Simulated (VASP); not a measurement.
Set up this calculation in VASP 6.6.1, as the native input.

* Task: single point
* Functional: PBE
* Potentials or basis: VASP PAW PBE potentials, release 64 (Ag)
* Cutoff: 500 eV
* k mesh: 16 × 16 × 16
* Occupations: fermi-dirac, width 0.5 eV
* Spin: no spin polarisation
* Dipole correction: no
* Further INCAR settings: ALGO = Normal; EDIFF = 1e-06; NBANDS = 12

The structure of Ag lies in POSCAR:

```
Ag
1.0
    0.0000000000      2.0787674982      2.0787674982
    2.0787674982      0.0000000000      2.0787674982
    2.0787674982      2.0787674982      0.0000000000
Ag
1
Direct
    0.0000000000      0.0000000000      0.0000000000
```

The input as run:

INCAR

```
ALGO = Normal
EDIFF = 1E-6
ENCUT = 500
GGA = PE
GGA_COMPAT = F
ISIF = 2
ISMEAR = -1
LASPH = T
LCHARG = F
LREAL = F
LWAVE = F
NBANDS = 12
NELM = 120
PREC = Accurate
SIGMA = 0.5
```

KPOINTS

```
k-points
0
Gamma
  16 16 16
```

Potentials or basis: VASP PAW PBE potentials, release 64 (Ag).

The run is started by

```bash
$ cat potpaw_PBE.64/Ag/POTCAR > POTCAR
$ mpirun -np 1 vasp_std > vasp.out
```

It gave:

```json
{
 "Pressure": "-0.1 GPa",
 "Band gap on the k mesh": "zero (an odd number of electrons rules out a gap without spin polarisation)"
}
```

Caveat: so wide a smearing shifts energies and pressures.

It took 20 s on 1 thread of Intel Xeon 8481C (shared host), peak memory 0.16 GiB.
